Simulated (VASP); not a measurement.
A run of VASP 6.6.1 is set up as follows.

The input INCAR:

```
PREC = Accurate
ENCUT = 520
EDIFF = 1E-6
ISMEAR = -1
SIGMA = 0.08
LREAL = F
LASPH = T
NELM = 80
ALGO = Normal
ISIF = 2
LWAVE = F
LCHARG = T
LDIPOL = T
IDIPOL = 3
DIPOL = 0.5 0.5 0.500
LELF = T
LVHAR = T
LVACPOTAV = T
NBANDS = 32
```

The input KPOINTS:

```
Automatic mesh
0
Gamma
  13 13 1
```

The input POSCAR:

```
HfN
1.0
    3.1594338975      0.0000000000      0.0000000000
    0.0000000000      3.1594338975      0.0000000000
    0.0000000000      0.0000000000     20.4681000000
Hf N
3 3
Direct
    0.2500000000      0.2500000000      0.3908517579
    0.7500000000      0.7500000000      0.5000000000
    0.2500000000      0.2500000000      0.6091482421
    0.7500000000      0.7500000000      0.3908517579
    0.2500000000      0.2500000000      0.5000000000
    0.7500000000      0.7500000000      0.6091482421
```

Potentials or basis: VASP PAW LDA potentials, release 64 (Hf_pv, N).

Launch:

```sh
$ cat potpaw_LDA.64/Hf_pv/POTCAR potpaw_LDA.64/N/POTCAR > POTCAR
$ mpirun -np 1 vasp_std > vasp.out
```

Question: Estimate the largest force.

Answer: 1.538 eV/Å.

Question: Estimate the band gap on the k mesh.

Answer: Zero (an odd number of electrons rules out a gap without spin polarisation).

Forces on the atoms (eV/Å):
```
Hf   0.000  0.000  1.538
Hf   0.000  0.000  0.000
Hf   0.000  0.000 -1.538
N    0.000  0.000 -0.859
N    0.000  0.000  0.000
N    0.000  0.000  0.859
```

Caveat: spin-orbit coupling is left out, which moves the levels of the heavy elements.

Run time: the LDA single point behind this (6 atoms in its input) took 4.2 min of wall time on one MPI rank of Intel Xeon Platinum 8488C (Sapphire Rapids). The host was shared with other jobs, which can slow a run.
